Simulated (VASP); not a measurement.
Input of a VASP 6.6.1 run:

File INCAR:

```
PREC     = Accurate       # precision mode
ENCUT    = 600            # plane-wave cutoff, eV
EDIFF    = 1E-6           # SCF threshold, eV
ISMEAR   = 0              # smearing method
SIGMA    = 0.2            # smearing width, eV
LREAL    = False          # projectors in reciprocal space
LASPH    = True           # aspherical terms in the spheres
NELM     = 120            # most SCF steps
ALGO     = Normal         # electronic algorithm
ISIF     = 2              # what is computed and relaxed
LWAVE    = False          # write WAVECAR
LCHARG   = False          # write CHGCAR
GGA      = PE             # functional
NBANDS   = 12             # bands
GGA_COMPAT= False
```

The input KPOINTS:

```
regular mesh
0
Gamma
  7 7 4
```

Contents of POSCAR:

```
MgRe
1.0
    2.7973299003      0.0000000000      0.0000000000
   -1.3986649501      2.4225587564      0.0000000000
    0.0000000000      0.0000000000      4.7504529077
Mg Re
1 1
Direct
    0.0000000000      0.0000000000      0.5000000000
    0.6666666667      0.3333333333      0.0000000000
```

Potentials or basis: VASP PAW PBE potentials, release 64 (Mg, Re).

The run is started by

```console
$ cat potpaw_PBE.64/Mg/POTCAR potpaw_PBE.64/Re/POTCAR > POTCAR
$ mpirun -np 1 vasp_std > vasp.out
```

Estimate the band gap on the k mesh.

zero (an odd number of electrons rules out a gap without spin polarisation).

Predict the pressure.

-0.6 GPa.

Stress tensor (GPa, compression positive):
```
-0.35  0.00  0.00
 0.00 -0.35  0.00
 0.00  0.00 -0.98
```

Caveat: the k points lie up to 0.37 Å⁻¹ apart, too coarse for converged energies and pressures of a metal; spin-orbit coupling is left out, which moves the levels of the heavy elements.

Cost: the PBE single point behind this (2 atoms in its input) needed 11 s on one MPI rank of Intel Xeon (Emerald Rapids). The host was shared with other jobs, which can slow a run.
